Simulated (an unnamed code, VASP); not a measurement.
**BaTiO3: VASP beside the unnamed code**

The input POSCAR:

```
BaTiO3
1.0
   -4.0673626300     -4.0673626300      0.0000000000
   -4.0673626300      4.0673626300      0.0000000000
    0.0000000000      0.0000000000     -4.0673626300
Ba Ti O
2 2 6
Direct
    0.0000000000      0.5000000000      0.5000000000
    0.5000000000      0.0000000000      0.5000000000
    0.0000000000      0.0000000000      0.0000000000
    0.5000000000      0.5000000000      0.0000000000
    0.7500000000      0.7500000000      0.0000000000
    0.2500000000      0.2500000000      0.0000000000
    0.7500000000      0.2500000000      0.0000000000
    0.2500000000      0.7500000000      0.0000000000
    0.0000000000      0.0000000000      0.5000000000
    0.5000000000      0.5000000000      0.5000000000
```

The input INCAR.step1:

```
SYSTEM = BaTiO3
PREC = Accurate ; ENCUT = 520
ISMEAR = -1 ; SIGMA = 0.1
LREAL = .False. ; LASPH = .True.
NELM = 80 ; NBANDS = 51
GGA = PE ; ALGO = Normal
EDIFF = 1E-4 ; LWAVE = .True.
LCHARG = .False.
```

Contents of INCAR.step2:

```
SYSTEM = BaTiO3
PREC = Accurate ; ENCUT = 520
EDIFF = 1E-6 ; ISMEAR = -1
SIGMA = 0.1 ; LREAL = .False.
LASPH = .True. ; NELM = 80
ALGO = Normal ; ISIF = 2
LWAVE = .False. ; LCHARG = .True.
METAGGA = R2SCAN ; LMIXTAU = .True.
LELF = .True. ; LVHAR = .True.
NBANDS = 51 ; ISTART = 1
```

KPOINTS

```
regular mesh
0
Gamma
  5 5 6
  0 0 0
```

Input for the unnamed code:

```yaml
crystal:
  lattice:
    - [4.06736263, 4.06736263, 0.0]
    - [4.06736263, -4.06736263, 0.0]
    - [0.0, 0.0, 4.06736263]
  atoms:
    - { symbol: Ba, position: [0.0, 0.5, 0.5] }
    - { symbol: Ba, position: [0.5, 0.0, 0.5] }
    - { symbol: Ti, position: [0.0, 0.0, 0.0] }
    - { symbol: Ti, position: [0.5, 0.5, 0.0] }
    - { symbol: O, position: [0.25, 0.25, 0.0] }
    - { symbol: O, position: [0.75, 0.75, 0.0] }
    - { symbol: O, position: [0.25, 0.75, 0.0] }
    - { symbol: O, position: [0.75, 0.25, 0.0] }
    - { symbol: O, position: [0.0, 0.0, 0.5] }
    - { symbol: O, position: [0.5, 0.5, 0.5] }
  symmetry: { tolerance: 0.0003 }
kpoints:
  mp_grid: { grid: [5, 5, 6], shift: [0, 0, 0] }
  band_path:
    path:
      - [0.0, 0.0, 0.0]
      - [0.5, -0.5, 0.0]
      - [1.0, 0.0, 0.0]
      - [0.0, 0.0, 0.0]
      - [1.0, 0.0, 0.5]
      - [0.5, -0.5, 0.0]
      - [1.0, 0.0, 0.5]
      - [1.0, 0.0, 0.0]
    npoints: 8
magnetization:
  spin_polarized: false
scf:
  occupations: { method: fermi_dirac }
  lower_state_search: "off"
  max_iter: 200
hamiltonian:
  pseudopotentials: { kind: paw }
  xc: r2scan
basis:
  ecutwfc: 500
  fft_grid_basis: typed
output:
  forces: true
  stress: true
  eigenvalues: true
  bader: true
  populations: true
  elf: true
  write_potential: true
  volumetric_format: npy
  dos:
    e_range: [-12, 8]
    de: 0.05
    projected: { site_lists: { Ba: [Ba], O: [O], Ti: [Ti] } }
checkpoint:
  read: saved_state
```

Alike in both runs: task single point; functional r2SCAN; k mesh 5 × 5 × 6; no spin polarisation.

|  | VASP | unnamed code |
| --- | --- | --- |
| version | VASP 6.6.1 | unnamed code |
| potentials or method | VASP PAW PBE potentials, release 64 (Ba_sv, Ti_sv, O) | PAW plane waves |
| plane-wave cutoff (eV) | 520 | 500 |
| occupations | fermi-dirac, width 0.1 eV | fermi-dirac |
| valence electrons in the cell | 80 | 80 |

```tsv
	VASP	unnamed code	unnamed code less VASP
pressure (GPa)	-7.1	-8.7	-1.65
```

VASP's potentials were made for PBE, not for r2SCAN.

Neither program's run includes spin-orbit coupling.
